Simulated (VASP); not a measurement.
Input of a VASP 6.6.1 run:

Contents of INCAR:

```
ALGO = Normal ; EDIFF = 1E-6
ENCUT = 600 ; GGA = PE
GGA_COMPAT = False ; ISIF = 2
ISMEAR = -5 ; LASPH = True
LCHARG = False ; LREAL = False
LWAVE = False ; NBANDS = 26
NELM = 120 ; PREC = Accurate
SIGMA = 0.05
```

File KPOINTS:

```
k-points
0
Gamma
  6 6 6
```

POSCAR

```
BN
1.0
    3.6246970237      0.0000000000      0.0000000000
    0.0000000000     -3.6246970237      0.0000000000
    0.0000000000      0.0000000000     -3.6246970237
B N
4 4
Direct
    0.0000000000      0.0000000000      0.0000000000
    0.5000000000      0.5000000000      0.0000000000
    0.5000000000      0.0000000000      0.5000000000
    0.0000000000      0.5000000000      0.5000000000
    0.7500000000      0.7465514359      0.7500000000
    0.2500000000      0.2500000000      0.7500000000
    0.2500000000      0.7500000000      0.2500000000
    0.7500000000      0.2500000000      0.2500000000
```

Potentials or basis: VASP PAW PBE potentials, release 64 (B, N).

Launch:

```sh
$ cat potpaw_PBE.64/B/POTCAR potpaw_PBE.64/N/POTCAR > POTCAR
$ mpirun -np 1 vasp_std > vasp.out
```

Task: Estimate the band gap on the k mesh.

Result: 4.42 eV.

Task: Estimate the largest force.

Result: 0.439 eV/Å.

Task: What does it give for the pressure?

Result: 0.0 GPa.

Forces on the atoms (eV/Å):
```
B   -0.021  0.073  0.021
B   -0.023  0.076 -0.023
B    0.021  0.073 -0.021
B    0.023  0.076  0.023
N    0.000 -0.439  0.000
N    0.000  0.086  0.000
N    0.000 -0.030  0.000
N    0.000  0.086  0.000
```

A k mesh can miss the band edges.

The PBE single point behind this (8 atoms in its input) took 1.8 min of wall time on one MPI rank of Intel Xeon (Emerald Rapids). The host was shared with other jobs, which can slow a run.
